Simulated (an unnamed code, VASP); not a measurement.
## Lu3Si in VASP and in the unnamed code

The input INCAR:

```
ALGO = Fast
EDIFF = 1E-6
ENCUT = 520
GGA = PE
ISIF = 2
ISMEAR = 0
LASPH = T
LCHARG = T
LELF = T
LREAL = F
LVHAR = T
LWAVE = F
NBANDS = 48
NELM = 100
PREC = Accurate
SIGMA = 0.05
```

Contents of KPOINTS:

```
k-points
0
Gamma
  8 8 8
```

Contents of POSCAR:

```
Lu3Si
1.0
    4.5206760063      0.0000000000      0.0000000000
    0.0000000000      4.5206760063      0.0000000000
    0.0000000000      0.0000000000      4.5206760063
Lu Si
3 1
Direct
    0.0000000000      0.5000000000      0.5000000000
    0.5000000000      0.5000000000      0.0000000000
    0.5000000000      0.0000000000      0.5176964684
    0.0000000000      0.0000000000      0.0000000000
```

Input for the unnamed code:

```yaml
crystal:
  lattice:
    - [4.5206760063, 0.0, 0.0]
    - [0.0, 4.5206760063, 0.0]
    - [0.0, 0.0, 4.5206760063]
  atoms:
    - { symbol: Lu, position: [0.0, 0.5, 0.5] }
    - { symbol: Lu, position: [0.5, 0.5, 0.0] }
    - { symbol: Lu, position: [0.5, 0.0, 0.5176964684] }
    - { symbol: Si, position: [0.0, 0.0, 0.0] }
basis:
  ecutwfc: 420
  ecutrho_ratio: 4
kpoints:
  mp_grid: { grid: [8, 8, 8] }
hamiltonian:
  xc: pbe
scf:
  occupations: { method: gaussian, width: 0.05 }
output:
  forces: true
  stress: true
  eigenvalues: true
```

Alike in both runs: task single point; functional PBE; k mesh 8 × 8 × 8; occupations gaussian, width 0.05 eV; no spin polarisation.

|  | VASP | unnamed code |
| --- | --- | --- |
| version | VASP 6.6.1 | unnamed code |
| potentials or method | VASP PAW PBE potentials, release 64 (Lu, Si) | scalar-relativistic, plane waves, PAW |
| plane-wave cutoff (eV) | 520 | 420 |
| valence electrons in the cell | 79 | 79 |

VASP gave:

* gap on the k mesh at the Fermi level (eV): none
* pressure (GPa): -7.4
* rms of the force components (eV/Å): 0.151

Which values does the unnamed code return?

gap on the k mesh at the Fermi level (eV): none; pressure (GPa): 0.1; rms of the force components (eV/Å): 0.149.

Atom by atom the forces differ by 0.002 eV/Å (rms over components). A gap of «none» marks a metal or a gap that the smearing closes. One of these differences is far larger than is usual between the two programs; its cause wasn't traced.

Spin-orbit coupling is off throughout.

How long it took:

- unnamed code: 33 s of wall time on 2 threads of an Arm Neoverse V2, started by `dft run input.yaml --threads 2 --pin off --max-ram 2662MiB --backend cpu --events-out ev --progress --plain --runs-dir out`.

Each run was timed once on a shared host, so it is rough. A time includes anything else that the run computed. The unnamed code was a development build. These times show the scale of the cost.
